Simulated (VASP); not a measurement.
# Al3FeCo2: relaxation of shape and atoms at fixed volume with PBE

Al3FeCo2:

```
Al Fe Co
1.0
     3.95665    0.00000    0.00000
    -1.97833    3.42656    0.00000
     0.00000    0.00000    4.84305
Al Fe Co
3 1 2
Direct
  0.00000 0.00000 0.00000
  0.66667 0.33333 0.33436
  0.33333 0.66667 0.66564
  0.00000 0.00000 0.50000
  0.33333 0.66667 0.16543
  0.66667 0.33333 0.83457
```

```
Program                : VASP 6.6.1
Task                   : relaxation of shape and atoms at fixed volume
Functional             : PBE
Potentials or basis    : VASP PAW PBE potentials, release 64 (Al, Fe, Co)
Cutoff                 : 600 eV
k mesh                 : 12 × 12 × 8
Occupations            : gaussian, width 0.1 eV
Spin                   : no spin polarisation
Dipole correction      : no
Further INCAR settings : ALGO = Fast; EDIFF = 1e-06; IBRION = 2; EDIFFG = -0.01; NSW = 50; ISIF = 4
```

```yaml
Energy_gained_by_relaxing: 0.0 meV/atom
Ionic_steps: 2
Pressure_after_relaxing: 12.5 GPa
Largest_force_after_relaxing: 0.004 eV/Å
Band_gap_on_the_k_mesh: zero (an odd number of electrons rules out a gap without spin polarisation)
```

Forces on the atoms (eV/Å):
```
Al   0.000  0.000  0.000
Al   0.000  0.000  0.004
Al   0.000  0.000 -0.004
Fe   0.000  0.000  0.000
Co   0.000  0.000  0.000
Co   0.000  0.000  0.000
```

Final structure:
```yaml
crystal:
  lattice:
    - [3.95662, 0.00000, 0.00000]
    - [-1.97831, 3.42653, 0.00000]
    - [0.00000, 0.00000, 4.84312]
  atoms:
    - { symbol: Al, position: [0.00000, 0.00000, 0.00000] }
    - { symbol: Al, position: [0.66667, 0.33333, 0.33430] }
    - { symbol: Al, position: [0.33333, 0.66667, 0.66570] }
    - { symbol: Fe, position: [0.00000, 0.00000, 0.50000] }
    - { symbol: Co, position: [0.33333, 0.66667, 0.16522] }
    - { symbol: Co, position: [0.66667, 0.33333, 0.83478] }
```

Levels at points of the mesh, in eV from the Fermi level:
```tsv
k point	band 15	band 16	band 17	band 18	band 19	band 20	band 21
(0.00, 0.00, 0.00)	-0.60	-0.23	-0.23	-0.17	3.32	3.32	3.56
(0.50, 0.00, 0.00)	-0.94	-0.88	-0.68	-0.52	0.46	1.67	2.06
(0.00, 0.00, 0.50)	-0.61	0.48	0.48	2.92	2.92	2.93	4.34
(0.50, 0.00, 0.50)	-1.03	-0.71	-0.55	-0.12	0.93	1.77	2.13
```

It took 9.5 min on 1 thread of Intel Xeon 8259CL (shared host), peak memory 0.39 GiB.

Caveat: the run has no spin polarisation. Spin polarisation is off, so any magnetic state and its effect on volume and gap are missing.
